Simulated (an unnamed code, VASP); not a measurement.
**Two plane-wave programs on ZnS**

The input POSCAR:

```
ZnS
1.0
    3.8109987816      0.0000000000      0.0000000000
   -1.9054993908      3.3004217586      0.0000000000
    0.0000000000      0.0000000000      6.2340000000
Zn S
2 2
Direct
    0.3825330342      0.6666666667      0.0000000000
    0.7158663675      0.3333333333      0.5000000000
    0.3333333333      0.6666666667      0.3850000000
    0.6666666667      0.3333333333      0.8850000000
```

File INCAR.step1:

```
SYSTEM = ZnS
  PREC = Accurate
  ENCUT = 520
  ISMEAR = 0
  SIGMA = 0.05
  LREAL = .FALSE.
  LASPH = .TRUE.
  NELM = 100
  NBANDS = 26
  GGA = PE
  ALGO = Normal
  EDIFF = 1E-4
  LWAVE = .TRUE.
  LCHARG = .FALSE.
```

INCAR.step2

```
SYSTEM = ZnS
  PREC = Accurate
  ENCUT = 520
  EDIFF = 1E-7
  ISMEAR = 0
  SIGMA = 0.05
  LREAL = .FALSE.
  LASPH = .TRUE.
  NELM = 100
  ALGO = Normal
  ISIF = 2
  LWAVE = .FALSE.
  LCHARG = .FALSE.
  METAGGA = R2SCAN
  LMIXTAU = .TRUE.
  NBANDS = 26
  ISTART = 1
```

The input KPOINTS:

```
regular mesh
0
G
  6 6 4
  0 0 0
```

Input for the unnamed code:

```yaml
crystal:
  lattice:
    - [3.8109987816, 0.0, 0.0]
    - [-1.9054993908, 3.3004217586, 0.0]
    - [0.0, 0.0, 6.234]
  atoms:
    - { symbol: Zn, position: [0.3825330342, 0.6666666667, 0.0] }
    - { symbol: Zn, position: [0.7158663675, 0.3333333333, 0.5] }
    - { symbol: S, position: [0.3333333333, 0.6666666667, 0.385] }
    - { symbol: S, position: [0.6666666667, 0.3333333333, 0.885] }
basis:
  ecutwfc: 500
kpoints:
  mp_grid: { grid: [6, 6, 4] }
hamiltonian:
  xc: r2scan
scf:
  occupations: { method: gaussian, width: 0.05 }
output:
  forces: true
  stress: true
  eigenvalues: true
```

Change from the starting cell: all Zn atoms moved +0.188 Å, as atom 1 along Cartesian [1 0 0].

Alike in both runs: task single point; functional r2SCAN; k mesh 6 × 6 × 4; occupations gaussian, width 0.05 eV; no spin polarisation.

|  | VASP | unnamed code |
| --- | --- | --- |
| version | VASP 6.6.1 | unnamed code |
| potentials or method | VASP PAW PBE potentials, release 64 (Zn, S) | scalar-relativistic, plane waves, PAW |
| plane-wave cutoff (eV) | 520 | 500 |
| valence electrons in the cell | 36 | 36 |

|  | VASP | unnamed code | unnamed code less VASP |
| --- | --- | --- | --- |
| gap on the k mesh at the Fermi level (eV) | 2.77 | 2.76 | -0.009 |
| least direct gap on the mesh (eV) | 2.77 | 2.76 | -0.009 |
| pressure (GPa) | 1.6 | 1.5 | -0.07 |
| traceless stress, the component that is largest in VASP (GPa) | -3.04 | -3.01 | +0.031 |
| rms of the force components (eV/Å) | 0.875 | 0.873 | -0.0018 |

VASP's potentials were made for PBE, not for r2SCAN. Atom by atom the forces differ by 0.005 eV/Å (rms over components).

How long it took:

- unnamed code: 17 s of wall time on 1 thread of an Arm Neoverse V2, started by `dft run input.yaml --threads 1 --pin off --max-ram 2560MiB --backend cpu --events-out ev --progress --plain --runs-dir out`.

Each run was timed once on a host shared with other jobs, which can slow it. A time includes anything else that the run computed. The unnamed code was a development build. These times show the scale of the cost.
